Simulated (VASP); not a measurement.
Set up this calculation in VASP 6.6.1, as the native input.

- Task: single point
- Functional: LDA
- Potentials or basis: VASP PAW LDA potentials, release 64 (Fe)
- Cutoff: 520 eV
- k mesh: 17 × 17 × 5
- Occupations: fermi-dirac, width 0.1 eV
- Spin: no spin polarisation
- Dipole correction: no
- Further INCAR settings: ALGO = Normal; EDIFF = 1e-06; NBANDS = 24

The structure of Fe lies in POSCAR:

```
Fe
1.0
    2.3648095024      0.0000000000      0.0000000000
   -1.1824047512      2.0479851042      0.0000000000
    0.0000000000      0.0000000000      7.6108407533
Fe
4
Direct
    1.0000000000      0.0000000000      0.0000000000
    1.0000000000      0.0000000000      0.5000000000
    0.3333333333      0.6666666667      0.2500000000
    0.6666666667      0.3333333333      0.7500000000
```

This isn't the form of Fe at room conditions, which is bcc.

These files were run (other wordings do the same):

INCAR

```
PREC = Accurate ; ENCUT = 520
EDIFF = 1E-6 ; ISMEAR = -1
SIGMA = 0.1 ; LREAL = False
LASPH = True ; NELM = 80
ALGO = Normal ; ISIF = 2
LWAVE = False ; LCHARG = False
NBANDS = 24
```

KPOINTS

```
Automatic mesh
0
Gamma
  17 17 5
```

Potentials or basis: VASP PAW LDA potentials, release 64 (Fe).

Run with:

```sh
$ cat potpaw_LDA.64/Fe/POTCAR > POTCAR
$ mpirun -np 1 vasp_std > vasp.out
```

Results of the run:

The pressure is 15.1 GPa and the band gap on the k mesh is zero (bands 16 and 17 overlap by 2.01 eV).

Caveat: the cell stands under pressure; the run has no spin polarisation.

Run time: 97 s on 1 thread of Intel Xeon 8259CL, on a shared host, peak memory 0.18 GiB.
